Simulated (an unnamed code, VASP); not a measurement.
# Zr2PdN4 in VASP and in the unnamed code

```
Zr Pd N
1.0
    -2.61365    2.61365    3.01845
     2.61365   -2.61365    3.01845
     2.61365    2.61365   -3.01845
Zr Pd N
2 1 4
Cartesian
  0.0000 2.6136 1.5092
  2.6136 0.0000 1.5092
  0.0000 0.0000 0.0000
  1.4019 1.4019 0.0000
  1.2117 -1.2117 3.0185
  1.2117 1.2117 3.0185
  -1.2117 1.2117 3.0185
```

Alike in both runs: functional PBE; k mesh 10 × 10 × 10; occupations gaussian, width 0.1 eV; no spin polarisation.

The unnamed code relaxed the structure, and its values are those at the end. VASP's run is a single point on that final structure, the one shown.

```csv
,VASP,unnamed code
version,VASP 6.6.1,unnamed code
potentials or method,"VASP PAW PBE potentials, release 64 (Zr_sv, Pd, N)","scalar-relativistic, plane waves, PAW"
plane-wave cutoff (eV),600,420
valence electrons in the cell,54,62
```

|  | VASP | unnamed code | unnamed code less VASP |
| --- | --- | --- | --- |
| gap on the k mesh at the Fermi level (eV) | none | none | - |
| pressure (GPa) | 0.0 | 0.0 | -0.01 |
| rms of the force components (eV/Å) | 0.007 | 0.001 | -0.0061 |

A gap of «none» marks a metal or a gap that the smearing closes. The functional is the same, so the differences come from potentials, cutoffs and numerics. VASP's potentials hold 54 valence electrons a cell and the unnamed code's 62, so a difference there can come from the potentials and not from the codes.

Run times:

- unnamed code: 83 s of wall time on 1 thread of an Arm Neoverse V2, started by `dft run input.yaml --threads 1 --pin off --max-ram 2560MiB --backend cpu --events-out ev --progress --plain --runs-dir out`.

Each run was timed once on a host shared with other jobs, which can slow it. The unnamed code's time covers its whole relaxation, of 5 steps. The unnamed code was a development build.
